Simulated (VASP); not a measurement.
# MnS (F-43m) in VASP: further runs, part 2 of 2

VASP 6.6.1. The steps go on from the part before.

## 4. Vibrations by perturbation theory, LDA (phonons at volume x 1.02)

INCAR reads:

```
PREC = Accurate
ENCUT = 520
EDIFF = 1E-8
ISMEAR = 0
SIGMA = 0.2
LREAL = F
LASPH = T
NELM = 80
ALGO = Normal
ISIF = 2
LWAVE = F
LCHARG = F
NBANDS = 16
IBRION = 8
NSW = 1
```

KPOINTS reads:

```
regular mesh
0
Gamma
  14 14 14
```

POSCAR reads:

```
MnS
1.0
    0.0000000000      2.4506076538      2.4506076538
    2.4506076538      0.0000000000      2.4506076538
    2.4506076538      2.4506076538      0.0000000000
Mn S
1 1
Direct
    0.0000000000      0.0000000000      0.0000000000
    0.7500000000      0.7500000000      0.7500000000
```

Potentials or basis: VASP PAW LDA potentials, release 64 (Mn_pv, S).

Started as:

```bash
> cat potpaw_LDA.64/Mn_pv/POTCAR potpaw_LDA.64/S/POTCAR > POTCAR
> mpirun -np 1 vasp_std > vasp.out
```

OUTCAR:

```text
PREC = Accurate
   ENCUT = 520
   EDIFF = 1E-8
   ISMEAR = 0
   LREAL = F
   LASPH = T
   NELM = 80
   ISIF = 2
   IBRION = 8
   NSW = 1

 ion  position               nearest neighbor table
   1  0.000  0.000  0.000-   2 2.12   2 2.12   2 2.12   2 2.12
   2  0.750  0.750  0.750-   1 2.12   1 2.12   1 2.12   1 2.12

  LATTYP: Found a face centered cubic cell.
 ALAT       =     4.9012153076

  Lattice vectors:

 A1 = (   0.0000000000,   2.4506076538,   2.4506076538)
 A2 = (   2.4506076538,   0.0000000000,   2.4506076538)
 A3 = (   2.4506076538,   2.4506076538,   0.0000000000)

Analysis of symmetry for initial positions (statically):
=====================================================================
 Subroutine PRICEL returns:
 Original cell was already a primitive cell.

 Routine SETGRP: Setting up the symmetry group for a
 face centered cubic supercell.

 Subroutine GETGRP returns: Found 24 space group operations
 (whereof 24 operations were pure point group operations)
 out of a pool of 48 trial point group operations.

The static configuration has the point symmetry T_d .

Analysis of symmetry for dynamics (positions and initial velocities):
=====================================================================
 Subroutine PRICEL returns:
 Original cell was already a primitive cell.

 Routine SETGRP: Setting up the symmetry group for a
 face centered cubic supercell.

 Subroutine GETGRP returns: Found 24 space group operations
 (whereof 24 operations were pure point group operations)
 out of a pool of 48 trial point group operations.

The dynamic configuration has the point symmetry T_d .

 Subroutine INISYM returns: Found 24 space group operations
 (whereof 24 operations are pure point group operations),
 and found     1 'primitive' translations

----------------------------------------------------------------------------------------

                                     Primitive cell

  volume of cell :      29.4341

  direct lattice vectors                    reciprocal lattice vectors
     0.000000000  2.450607654  2.450607654    -0.204031028  0.204031028  0.204031028
     2.450607654  0.000000000  2.450607654     0.204031028 -0.204031028  0.204031028
     2.450607654  2.450607654  0.000000000     0.204031028  0.204031028 -0.204031028

  length of vectors
     3.465682580  3.465682580  3.465682580     0.353392108  0.353392108  0.353392108

  position of ions in fractional coordinates (direct lattice)
     0.000000000  0.000000000  0.000000000
     0.750000000  0.750000000  0.750000000

  ion indices of the primitive-cell ions
   primitive index   ion index
                 1           1
                 2           2

[... 118 lines left out ...]
  free energy    TOTEN  =       -15.60957398 eV

  energy without entropy =      -15.56276939  energy(sigma->0) =      -15.58617168

 E-fermi :   7.5372     XC(G=0): -11.6894

 val. band max:        7.5224880493   @ k =  -0.2857   0.2143   0.0714
 cond. band min:       7.5543005690   @ k =  -0.3571   0.0714   0.0000
 fundamental gap:      0.0318125196
 Fermi energy:         7.5371684610

 k-point     1 :       0.0000    0.0000    0.0000
  band No.  band energies     occupation
      1     -39.7547      2.00000
      2     -39.7547      2.00000
      3     -39.7547      2.00000
      4      -7.7926      2.00000
      5       2.7631      2.00000
      6       2.7631      2.00000
[... 433 lines left out ...]
      3     -39.7588      2.00000
      4      -7.0556      2.00000
      5       1.7164      2.00000
      6       2.9333      2.00000
[... 8 lines left out ...]
     15      16.4685      0.00000
     16      17.2371      0.00000

 [... further k-points ...]
[... 5 lines left out ...]
  --------------------------------------------------------------------------------------
  -------------------------------------------------------------------------------------
  Total       -0.5247954     -0.5247954     -0.5247954      0.0000000     -0.0000000      0.0000000
  in kB      -28.5659899    -28.5659899    -28.5659899      0.0000000     -0.0000000      0.0000000
  external PRESSURE =     -28.5659899 kB  Pullay stress =       0.0000000 kB

 VOLUME and BASIS-vectors are now :
 -----------------------------------------------------------------------------
  energy-cutoff  :      520.00
  volume of cell :       29.43
      direct lattice vectors                 reciprocal lattice vectors
     0.000000000  2.450607654  2.450607654    -0.204031028  0.204031028  0.204031028
     2.450607654  0.000000000  2.450607654     0.204031028 -0.204031028  0.204031028
     2.450607654  2.450607654  0.000000000     0.204031028  0.204031028 -0.204031028

 POSITION                                       TOTAL-FORCE (eV/Angst)
 -----------------------------------------------------------------------------------
      0.00000      0.00000      0.00000        -0.000000     -0.000000     -0.000000
      3.67591      3.67591      3.67591         0.000000      0.000000      0.000000
 -----------------------------------------------------------------------------------
    total drift:                               -0.000000     -0.000000     -0.000001

  FREE ENERGIE OF THE ION-ELECTRON SYSTEM (eV)
  ---------------------------------------------------
  free  energy   TOTEN  =       -15.6095739809 eV

  energy  without entropy=      -15.5627693885  energy(sigma->0) =      -15.58617168

[... ionic steps 2 to 3 ...]

--------------------------------------- Ionic step        4  -------------------------------------------

------------------------ aborting loop because EDIFF is reached ----------------------------------------

[... ionic steps 5 to 6 ...]

--------------------------------------- Ionic step        7  -------------------------------------------

 Free energy of the ion-electron system (eV)
  ---------------------------------------------------
  ---------------------------------------------------
  free energy    TOTEN  =        -0.10030673 eV

  energy without entropy =       -0.10030673

------------------------ aborting loop because EDIFF is reached ----------------------------------------

 INTERNAL STRAIN TENSOR  FOR ION    2  DIRECTION 1   (eV/Angst):
 -----------------------------------------------------------------------------
    -0.00040  0.00000  0.00000
     0.00000  0.00144 14.10890
     0.00000 14.10890  0.00144

 INTERNAL STRAIN TENSOR FOR ION    2 for displacements in x,y,z  (eV/Angst):
          X           Y           Z          XY          YZ          ZX
  --------------------------------------------------------------------------------
  x    -0.00000     0.00000     0.00000     0.00000    14.10890     0.00000
  y    -0.00000    -0.00000    -0.00000     0.00000     0.00000    14.10890
  z     0.00000     0.00000    -0.00000    14.10890     0.00000     0.00000

 SECOND DERIVATIVES (NOT SYMMETRIZED)
 ------------------------------------
               1X          1Y          1Z          2X          2Y          2Z
  1X   -15.078246    0.000000    0.000000   15.078246    0.000000    0.000000
  1Y     0.000000  -15.078246    0.000000    0.000000   15.078246    0.000000
  1Z     0.000000    0.000000  -15.078246    0.000000    0.000000   15.078246
  2X    15.133162    0.000000    0.000000  -15.133162    0.000000    0.000000
  2Y     0.000000   15.133162    0.000000    0.000000  -15.133162    0.000000
  2Z     0.000000    0.000000   15.133162    0.000000    0.000000  -15.133162

 Eigenvectors and eigenvalues of the dynamical matrix
 ----------------------------------------------------

   1 f  =   13.506285 THz    84.862492 2PiTHz  450.521179 cm-1    55.857482 meV
             X         Y         Z           dx          dy          dz
      0.000000  0.000000  0.000000     0.000000    0.606393    0.000000
      3.675911  3.675911  3.675911     0.000000   -0.795165    0.000000
[... 21 lines left out ...]
   6 f/i=    0.011838 THz     0.074380 2PiTHz    0.394870 cm-1     0.048958 meV
             X         Y         Z           dx          dy          dz
      0.000000  0.000000  0.000000     0.000000    0.000000    0.795165
      3.675911  3.675911  3.675911     0.000000    0.000000    0.606393

--------------------------------------------------------------------------------------------------------

 ELASTIC MODULI CONTR FROM IONIC RELAXATION (kBar)
 Direction    XX          YY          ZZ          XY          YZ          ZX
 --------------------------------------------------------------------------------
 XX          -0.0000      0.0000      0.0000     -0.0000      0.0000      0.0000
 YY           0.0000     -0.0000      0.0000     -0.0000     -0.0000     -0.0000
 ZZ           0.0000      0.0000     -0.0000      0.0000     -0.0000      0.0000
 XY          -0.0000     -0.0000      0.0000   -662.4114      0.0000      0.0000
 YZ           0.0000     -0.0000     -0.0000      0.0000   -662.4114      0.0000
 ZX           0.0000     -0.0000      0.0000      0.0000      0.0000   -662.4114
 --------------------------------------------------------------------------------
```

stdout:

```text
POSCAR found type information on POSCAR MnS
 POSCAR found :  2 types and       2 ions
 scaLAPACK will be used
 LDA part: xc-table for (Slater(with rela. corr.)+CA(PZ))
 , standard interpolation
 POSCAR, INCAR and KPOINTS ok, starting setup
 FFT: planning ... GRIDC
 FFT: planning ... GRID_SOFT
 FFT: planning ... GRID
 WAVECAR not read
 entering main loop
 Linear response reoptimize wavefunctions to high precision
 Linear response DOF=           2
 Linear response progress:
 first order change of Fermi-energy   0.87871E-03
 force on displaced ion       1 direction 1 : -15.078   0.000   0.000
 Linear response progress:
 first order change of Fermi-energy  -0.49274E-03
 force on displaced ion       2 direction 1 : -15.133  -0.000  -0.000
 Linear response finished
```

Wall time 6.7 min (1 thread of Intel Xeon Platinum 8488C (Sapphire Rapids), shared host); peak memory 0.5 GiB.

Results:

| Item | Value |
| --- | --- |
| Highest phonon frequency at Γ, LO-TO splitting left out | 451 cm⁻¹ |

Phonon frequencies in cm⁻¹ (negative: imaginary):
```
              q point        frequencies
(0.000, 0.000, 0.000)  0 0 0 451 451 451
```

Caveat: the cell differs from its parent crystal (phonons at volume x 1.02); the cell wasn't relaxed at this level first, which shifts response properties; the run has no spin polarisation.
